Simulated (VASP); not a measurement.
# WS2 in VASP: settings compared

Aim: see how the results for WS2 move with the level of theory and the settings. Levels: r2SCAN, HSE06. Tasks: single point.

Everything below comes from runs of VASP 6.6.1. Logs are shortened: lines on timing, memory, paths and dates and some standing lists are left out, and cuts for length are marked.

## 1. The cell of the first run

The cell holds a slab with vacuum, 3 atoms: a = 3.117 Å, b = 3.165 Å, c = 30.833 Å, α = 90.00°, β = 90.00°, γ = 119.50°.

## 2. Single point, r2SCAN (uniaxial x strain -2.0%)

File POSCAR:

```
WS2
1.0
    3.1167048096      0.0000000000      0.0000000000
   -1.5583524048      2.7542301441      0.0000000000
    0.0000000000      0.0000000000     30.8325707176
W S
1 2
Direct
    0.3340434158      0.6680868316      0.2918991116
    0.6663116254      0.3326232509      0.3428275285
    0.6663116254      0.3326232509      0.2409706947
```

File INCAR.step1:

```
SYSTEM = WS2
PREC = Accurate
ENCUT = 520
ISMEAR = 0
SIGMA = 0.01
LREAL = .FALSE.
LASPH = .TRUE.
NELM = 60
LDIPOL = .TRUE.
IDIPOL = 3
DIPOL = 0.5 0.5 0.292
NBANDS = 20
GGA = PE
ALGO = Normal
EDIFF = 1E-4
LWAVE = .TRUE.
LCHARG = .FALSE.
```

File INCAR.step2:

```
SYSTEM = WS2
PREC = Accurate
ENCUT = 520
EDIFF = 1E-6
ISMEAR = 0
SIGMA = 0.01
LREAL = .FALSE.
LASPH = .TRUE.
NELM = 60
ALGO = Normal
ISIF = 2
LWAVE = .FALSE.
LCHARG = .FALSE.
LDIPOL = .TRUE.
IDIPOL = 3
DIPOL = 0.5 0.5 0.292
METAGGA = R2SCAN
LMIXTAU = .TRUE.
NBANDS = 20
ISTART = 1
```

File KPOINTS:

```
Automatic mesh
0
G
  12 12 1
  0 0 0
```

Potentials or basis: VASP PAW PBE potentials, release 64 (W_sv, S).

Launch:

```bash
$ cat potpaw_PBE.64/W_sv/POTCAR potpaw_PBE.64/S/POTCAR > POTCAR
$ cp INCAR.step1 INCAR
$ mpirun -np 1 vasp_std > vasp.out
$ cp INCAR.step2 INCAR
$ mpirun -np 1 vasp_std > vasp.out
```

OUTCAR:

```text
SYSTEM = WS2
   PREC = Accurate
   ENCUT = 520
   EDIFF = 1E-6
   ISMEAR = 0
   LREAL = .FALSE.
   LASPH = .TRUE.
   NELM = 60
   ISIF = 2
   METAGGA = R2SCAN
   ISTART = 1

 ion  position               nearest neighbor table
   1  0.334  0.668  0.292-   2 2.40   3 2.40   2 2.40   3 2.40   2 2.41   3 2.41
   2  0.666  0.333  0.343-   1 2.40   1 2.40   1 2.41
   3  0.666  0.333  0.241-   1 2.40   1 2.40   1 2.41

  LATTYP: Found a base centered orthorhombic cell.
 ALAT       =     3.1167048096
 B/A-ratio  =     1.7673987832
 C/A-ratio  =     9.8926823685

  Lattice vectors:

 A1 = (   1.5583524048,  -2.7542301441,   0.0000000000)
 A2 = (   1.5583524048,   2.7542301441,   0.0000000000)
 A3 = (   0.0000000000,   0.0000000000,  30.8325707176)

Analysis of symmetry for initial positions (statically):
=====================================================================
 Subroutine PRICEL returns:
 Original cell was already a primitive cell.

 Routine SETGRP: Setting up the symmetry group for a
 base centered orthorhombic supercell.

 Subroutine GETGRP returns: Found  4 space group operations
 (whereof  2 operations were pure point group operations)
 out of a pool of  8 trial point group operations.

The static configuration has the point symmetry C_1h.
 The point group associated with its full space group is C_2v.

Analysis of symmetry for dynamics (positions and initial velocities):
=====================================================================
 Subroutine PRICEL returns:
 Original cell was already a primitive cell.

 Routine SETGRP: Setting up the symmetry group for a
 base centered orthorhombic supercell.

 Subroutine GETGRP returns: Found  4 space group operations
 (whereof  2 operations were pure point group operations)
 out of a pool of  8 trial point group operations.

The dynamic configuration has the point symmetry C_1h.
 The point group associated with its full space group is C_2v.

 Subroutine INISYM returns: Found  4 space group operations
 (whereof  2 operations are pure point group operations),
 and found     1 'primitive' translations

----------------------------------------------------------------------------------------

                                     Primitive cell

  volume of cell :     264.6706

  direct lattice vectors                    reciprocal lattice vectors
     3.116704810  0.000000000  0.000000000     0.320851688  0.181538932  0.000000000
    -1.558352405  2.754230144  0.000000000     0.000000000  0.363077865  0.000000000
     0.000000000  0.000000000 30.832570718     0.000000000  0.000000000  0.032433235

  length of vectors
     3.116704810  3.164529334 30.832570718     0.368649142  0.363077865  0.032433235

  position of ions in fractional coordinates (direct lattice)
     0.334043416  0.668086832  0.291899112
     0.666311625  0.332623251  0.342827529
     0.666311625  0.332623251  0.240970695

  ion indices of the primitive-cell ions
   primitive index   ion index
                 1           1
                 2           2
                 3           3

----------------------------------------------------------------------------------------

 KPOINTS: Automatic mesh

Automatic generation of k-mesh.
 Grid dimensions read from file:
 generate k-points for:   12   12    1

 Generating k-lattice:

  Cartesian coordinates                     Fractional coordinates (reciprocal lattice)
     0.026737641  0.015128244  0.000000000     0.083333333  0.000000000  0.000000000
     0.000000000  0.030256489  0.000000000     0.000000000  0.083333333  0.000000000
     0.000000000  0.000000000  0.032433235     0.000000000  0.000000000  1.000000000

  Length of vectors
     0.030720762  0.030256489  0.032433235

  Shift w.r.t. Gamma in fractional coordinates (k-lattice)
     0.000000000  0.000000000  0.000000000

 Subroutine IBZKPT returns following result:
 ===========================================

 Found     43 irreducible k-points:

 Following reciprocal coordinates:
            Coordinates               Weight
  0.000000  0.000000  0.000000      1.000000
  0.083333  0.000000  0.000000      4.000000
  0.166667 -0.000000  0.000000      4.000000
  0.250000 -0.000000  0.000000      4.000000
  0.333333 -0.000000  0.000000      4.000000
  0.416667 -0.000000  0.000000      4.000000
[... 16 lines left out ...]
  0.333333  0.166667  0.000000      4.000000
  0.416667  0.166667  0.000000      4.000000
 [... further k-points ...]
   k-points           NKPTS =     43   k-points in BZ     NKDIM =     43   number of bands    NBANDS=     20
   number of dos      NEDOS =    301   number of ions     NIONS =      3
   total plane-waves  NPLWV = 138240
   dimension x,y,z NGX =    24 NGY =   24 NGZ =  240
   dimension x,y,z NGXF=    48 NGYF=   48 NGZF=  480
   ions per type =               1   2
   NGX,Y,Z   is equivalent  to a cutoff of  12.80, 12.61, 12.94 a.u.
   NGXF,Y,Z  is equivalent  to a cutoff of  25.60, 25.22, 25.88 a.u.
 SYSTEM =  WS2
   PREC   = accura    normal or accurate (medium, high low for compatibility)
   ISTART =      1    job   : 0-new  1-cont  2-samecut
   ICHARG =      0    charge: 1-file 2-atom 10-const
   ISPIN  =      1    spin polarized calculation?
   LNONCOLLINEAR =      F non collinear calculations
   LSORBIT =      F    spin-orbit coupling
   LASPH  =      T    aspherical Exc in radial PAW
   ENCUT  =  520.0 eV  38.22 Ry    6.18 a.u.   5.80  5.88 57.33*2*pi/ulx,y,z
   NELM   =     60;   NELMIN=  2; NELMDL=  0     # of ELM steps
   EDIFF  = 0.1E-05   stopping-criterion for ELM
   LREAL  =      F    real-space projection
   EDIFFG = 0.1E-04   stopping-criterion for IOM
   NSW    =      0    number of steps for IOM
   IBRION =     -1    ionic relax: 0-MD 1-quasi-New 2-CG
   NFREE  =      0    steps in history (QN), initial steepest desc. (CG)
   ISIF   =      2    stress and relaxation
   ISYM   =      2    0-nonsym 1-usesym 2-fastsym
   POTIM  = 0.5000    time-step for ionic-motion
   TEBEG  =    0.0;   TEEND  =   0.0 temperature during run
   PSTRESS=    0.0 pullay stress
   NELECT =      26.0000    total number of electrons
   NUPDOWN=      -1.0000    fix difference up-down
   EMIN   =  10.00;   EMAX   =-10.00  energy-range for DOS
   EFERMI =   0.00;   METHOD = LEGACY
   ISMEAR =     0;   SIGMA  =   0.01  broadening in eV -4-tet -1-fermi 0-gaus
   EFERMI_NEDOS =   21; number of points for ismear=-14 and -15
   IALGO  =     38    algorithm
   IMIX   =      4    mixing-type and parameters
     AMIX     =   0.40;   BMIX     =  1.00
     AMIX_MAG =   1.60;   BMIX_MAG =  1.00
  volume/ion in A,a.u.               =      88.22       595.36
  Fermi-wavevector in a.u.,A,eV,Ry     =   0.755378  1.427457  7.763419  0.570595
  Thomas-Fermi vector in A             =   1.853258
   LORBIT       =      0    0 simple, 1 ext, 2 COOP (PROOUT), +10 PAW based schemes
   METAGGA = R2SCAN    functional components
   LHFCALC =     F    Hartree Fock is set to
   AEXX    =    0.0000 exact exchange contribution
   IVDW    =     0    specifies the selected vdW correction
   LEPSILON=     F    determine dielectric tensor
   LRPA    =     F    only Hartree local field effects (RPA)
 non-spin polarized calculation
 Gauss-broadening in eV      SIGMA  =   0.01
  energy-cutoff  :      520.00
  volume of cell :      264.67
 maximum number of plane-waves:      7184
   NGX = 11   NGY = 11   NGZ =115

 dipolmoment           0.000000      0.000000      0.000000 electrons x Angstroem

 number of electron      25.9999998 magnetization

 dipolmoment           0.000000      0.000000     -0.000000 electrons x Angstroem

 Free energy of the ion-electron system (eV)
  ---------------------------------------------------
  ext. energy  EPLUGINS =         0.00000000
  ---------------------------------------------------
  free energy    TOTEN  =       -70.01968810 eV

  energy without entropy =      -70.01968810  energy(sigma->0) =      -70.01968810

 E-fermi :  -3.1409     XC(G=0):  -2.5622

 val. band max:       -3.3368287471   @ k =   0.3333   0.3333   0.0000
 cond. band min:      -1.2606499129   @ k =   0.3333   0.3333   0.0000
 fundamental gap:      2.0761788342
 Fermi energy:        -3.1408921121

 k-point     1 :       0.0000    0.0000    0.0000
  band No.  band energies     occupation
      1     -79.2558      2.00000
      2     -42.8705      2.00000
      3     -42.6962      2.00000
      4     -42.6572      2.00000
      5     -18.9288      2.00000
      6     -17.2018      2.00000
[... 12 lines left out ...]
     19       2.5058      0.00000
     20       2.6188      0.00000

 k-point     2 :       0.0833    0.0000    0.0000
  band No.  band energies     occupation
      1     -79.2542      2.00000
      2     -42.8653      2.00000
      3     -42.7096      2.00000
      4     -42.6784      2.00000
      5     -18.8033      2.00000
      6     -17.1548      2.00000
[... 12 lines left out ...]
     19       2.6485      0.00000
     20       2.8097      0.00000

 k-point     3 :       0.1667   -0.0000    0.0000
  band No.  band energies     occupation
      1     -79.2500      2.00000
      2     -42.8511      2.00000
      3     -42.7731      2.00000
      4     -42.7088      2.00000
      5     -18.4456      2.00000
      6     -17.0211      2.00000
[... 12 lines left out ...]
     19       3.0698      0.00000
     20       3.2541      0.00000

 k-point     4 :       0.2500   -0.0000    0.0000
  band No.  band energies     occupation
      1     -79.2442      2.00000
      2     -42.8732      2.00000
      3     -42.8317      2.00000
      4     -42.7352      2.00000
      5     -17.9138      2.00000
      6     -16.8240      2.00000
[... 12 lines left out ...]
     19       3.7419      0.00000
     20       3.9266      0.00000

 k-point     5 :       0.3333   -0.0000    0.0000
  band No.  band energies     occupation
      1     -79.2384      2.00000
      2     -42.9732      2.00000
      3     -42.8122      2.00000
      4     -42.7600      2.00000
      5     -17.3108      2.00000
      6     -16.6066      2.00000
[... 12 lines left out ...]
     19       4.4931      0.00000
     20       4.6078      0.00000

 k-point     6 :       0.4167   -0.0000    0.0000
  band No.  band energies     occupation
      1     -79.2342      2.00000
      2     -43.0457      2.00000
      3     -42.7979      2.00000
      4     -42.7778      2.00000
      5     -16.8000      2.00000
      6     -16.4308      2.00000
[... 12 lines left out ...]
     19       4.7276      0.00000
     20       4.9554      0.00000

 k-point     7 :       0.5000   -0.0000    0.0000
  band No.  band energies     occupation
      1     -79.2326      2.00000
      2     -43.0720      2.00000
      3     -42.7926      2.00000
      4     -42.7842      2.00000
      5     -16.5916      2.00000
      6     -16.3622      2.00000
[... 12 lines left out ...]
     19       4.8060      0.00000
     20       5.1948      0.00000
[... 277 lines left out ...]
 k-point    20 :       0.0833    0.1667    0.0000
  band No.  band energies     occupation
      1     -79.2472      2.00000
      2     -42.8471      2.00000
      3     -42.8407      2.00000
      4     -42.7026      2.00000
      5     -18.1393      2.00000
      6     -16.9214      2.00000
[... 12 lines left out ...]
     19       3.4602      0.00000
     20       3.6543      0.00000

 k-point    21 :       0.1667    0.1667    0.0000
  band No.  band energies     occupation
      1     -79.2422      2.00000
      2     -42.9108      2.00000
      3     -42.8240      2.00000
      4     -42.7470      2.00000
      5     -17.6542      2.00000
      6     -16.7424      2.00000
[... 12 lines left out ...]
     19       4.1265      0.00000
     20       4.3352      0.00000

 k-point    22 :       0.2500    0.1667    0.0000
  band No.  band energies     occupation
      1     -79.2371      2.00000
      2     -42.9725      2.00000
      3     -42.8069      2.00000
      4     -42.7949      2.00000
      5     -17.1045      2.00000
      6     -16.5372      2.00000
[... 12 lines left out ...]
     19       4.8977      0.00000
     20       4.9719      0.00000

 k-point    23 :       0.3333    0.1667    0.0000
  band No.  band energies     occupation
      1     -79.2332      2.00000
      2     -43.0193      2.00000
      3     -42.8301      2.00000
      4     -42.7940      2.00000
      5     -16.6403      2.00000
      6     -16.3635      2.00000
[... 12 lines left out ...]
     19       5.4857      0.00000
     20       5.7855      0.00000

 k-point    24 :       0.4167    0.1667    0.0000
  band No.  band energies     occupation
      1     -79.2316      2.00000
      2     -43.0395      2.00000
      3     -42.8429      2.00000
      4     -42.7888      2.00000
      5     -16.4429      2.00000
      6     -16.2870      2.00000
[... 12 lines left out ...]
     19       5.7863      0.00000
     20       6.5708      0.00000

 [... further k-points ...]

------------------------ aborting loop because EDIFF is reached ----------------------------------------

 vacuum level on the upper side and lower side of the slab       (xc-potential included)         0.006         0.006

  FORCE on cell =-STRESS in cart. coord.  units (eV):
  Direction    XX          YY          ZZ          XY          YZ          ZX
  --------------------------------------------------------------------------------------
  -------------------------------------------------------------------------------------
  Total        1.9199988      0.4846782      0.0477033      0.0000000      0.0000000      0.0000000
  in kB       11.6226701      2.9339886      0.2887706      0.0000000      0.0000000      0.0000000
  external PRESSURE =       4.9484764 kB  Pullay stress =       0.0000000 kB

 VOLUME and BASIS-vectors are now :
 -----------------------------------------------------------------------------
  energy-cutoff  :      520.00
  volume of cell :      264.67
      direct lattice vectors                 reciprocal lattice vectors
     3.116704810  0.000000000  0.000000000     0.320851688  0.181538932  0.000000000
    -1.558352405  2.754230144  0.000000000     0.000000000  0.363077865  0.000000000
     0.000000000  0.000000000 30.832570718     0.000000000  0.000000000  0.032433235

 POSITION                                       TOTAL-FORCE (eV/Angst)
 -----------------------------------------------------------------------------------
     -0.00000      1.84006      9.00000         0.000000      0.000447      0.000000
      1.55835      0.91612     10.57025         0.000000     -0.000223      0.022883
      1.55835      0.91612      7.42975         0.000000     -0.000223     -0.022883
 -----------------------------------------------------------------------------------
    total drift:                                0.000000      0.000114      0.000038

  FREE ENERGIE OF THE ION-ELECTRON SYSTEM (eV)
  ---------------------------------------------------
  free  energy   TOTEN  =       -70.0196880959 eV

  energy  without entropy=      -70.0196880959  energy(sigma->0) =      -70.01968810

 vacuum level on the upper side and lower side of the slab         2.525         2.525
```

Wall time 19 min (1 thread of AMD EPYC 9R45 (Zen 5), shared host); peak memory 0.49 GiB.

What came out:

```
Free energy            : -70.0197 eV
Largest force          : 0.023 eV/Å
Band gap on the k mesh : 2.08 eV
```

Forces on the atoms (eV/Å):
```
W    0.000  0.000  0.000
S    0.000  0.000  0.023
S    0.000  0.000 -0.023
```

Levels at points of the mesh, in eV from the valence-band top:
| k point | band 10 | band 11 | band 12 | band 13 | band 14 | band 15 | band 16 | band 17 |
| --- | --- | --- | --- | --- | --- | --- | --- | --- |
| (0.00, 0.00, 0.00) | -2.35 | -1.76 | -1.60 | -0.13 | 3.10 | 3.17 | 3.23 | 3.40 |
| (0.50, 0.00, 0.00) | -3.69 | -2.33 | -1.40 | -0.98 | 3.15 | 3.62 | 4.41 | 5.03 |
| (0.00, 0.50, 0.00) | -3.44 | -2.42 | -1.18 | -1.09 | 3.14 | 3.58 | 4.50 | 5.12 |

Caveat: the cell differs from its parent crystal (uniaxial x strain -2.0%); the PAW data sets were made with another functional, which shifts forces and pressure a little; spin-orbit coupling is left out, which moves the levels of the heavy elements.

## 3. Single point, HSE06 (uniaxial x strain -3.0%)

File POSCAR:

```
WS2
1.0
    3.0849016993      0.0000000000      0.0000000000
   -1.5424508496      2.7542301441      0.0000000000
    0.0000000000      0.0000000000     30.8325707176
W S
1 2
Direct
    0.3343900997      0.6687801993      0.2918991116
    0.6661382835      0.3322765670      0.3430066921
    0.6661382835      0.3322765670      0.2407915311
```

File INCAR.step1:

```
SYSTEM = WS2
PREC     = Accurate       ! precision mode
ENCUT    = 520            ! plane-wave cutoff, eV
EDIFF    = 1E-5           ! SCF threshold, eV
ISMEAR   = 0              ! smearing method
SIGMA    = 0.01           ! smearing width, eV
LREAL    = .FALSE.        ! projectors in reciprocal space
LASPH    = .TRUE.         ! aspherical terms in the spheres
NELM     = 60             ! most SCF steps
ALGO     = Normal         ! electronic algorithm
ISIF     = 2              ! what is computed and relaxed
LWAVE    = .TRUE.         ! write WAVECAR
LCHARG   = .FALSE.        ! write CHGCAR
LDIPOL   = .TRUE.       
IDIPOL   = 3            
DIPOL    = 0.5 0.5 0.292
NBANDS   = 20             ! bands
GGA      = PE             ! functional
```

File INCAR.step2:

```
SYSTEM = WS2
PREC     = Accurate       ! precision mode
ENCUT    = 520            ! plane-wave cutoff, eV
EDIFF    = 1E-7           ! SCF threshold, eV
ISMEAR   = 0              ! smearing method
SIGMA    = 0.01           ! smearing width, eV
LREAL    = .FALSE.        ! projectors in reciprocal space
LASPH    = .TRUE.         ! aspherical terms in the spheres
NELM     = 60             ! most SCF steps
ALGO     = Normal         ! electronic algorithm
ISIF     = 2              ! what is computed and relaxed
LWAVE    = .FALSE.        ! write WAVECAR
LCHARG   = .FALSE.        ! write CHGCAR
LDIPOL   = .TRUE.       
IDIPOL   = 3            
DIPOL    = 0.5 0.5 0.292
GGA      = PE             ! functional
LHFCALC  = .TRUE.         ! exact exchange
HFSCREEN = 0.2079         ! screening, 1/A
PRECFOCK = Normal       
NBANDS   = 20             ! bands
ISTART   = 1
```

File KPOINTS:

```
regular mesh
0
G
  6 6 1
  0 0 0
```

Potentials or basis: VASP PAW PBE potentials, release 64 (W_sv, S).

Launch:

```bash
$ cat potpaw_PBE.64/W_sv/POTCAR potpaw_PBE.64/S/POTCAR > POTCAR
$ cp INCAR.step1 INCAR
$ mpirun -np 1 vasp_std > vasp.out
$ cp INCAR.step2 INCAR
$ mpirun -np 1 vasp_std > vasp.out
```

Run time: 2.9 h. Hardware: 1 thread of Oxide Virtual Turin-like, shared host; peak memory 0.51 GiB.

It converged, with:

- Free energy: -28.0950 eV
- Largest force: 0.260 eV/Å
- Band gap on the k mesh: 2.53 eV

Forces in eV/Å, atoms in the order of the input:
```
W    0.000 -0.013  0.000
S    0.000  0.006 -0.259
S    0.000  0.006  0.259
```

Levels at points of the mesh, in eV from the valence-band top:
```
           k point  band 10  band 11  band 12  band 13  band 14  band 15  band 16  band 17
(0.00, 0.00, 0.00)    -2.68    -1.87    -1.62    -0.26     3.63     3.66     3.85     4.03
(0.50, 0.00, 0.00)    -4.02    -2.64    -1.55    -1.14     3.73     4.23     4.86     5.71
(0.00, 0.50, 0.00)    -3.62    -2.77    -1.33    -1.19     3.74     4.18     5.02     5.86
```

Caveat: the cell differs from its parent crystal (uniaxial x strain -3.0%); the PAW data sets were made with another functional, which shifts forces and pressure a little; spin-orbit coupling is left out, which moves the levels of the heavy elements.
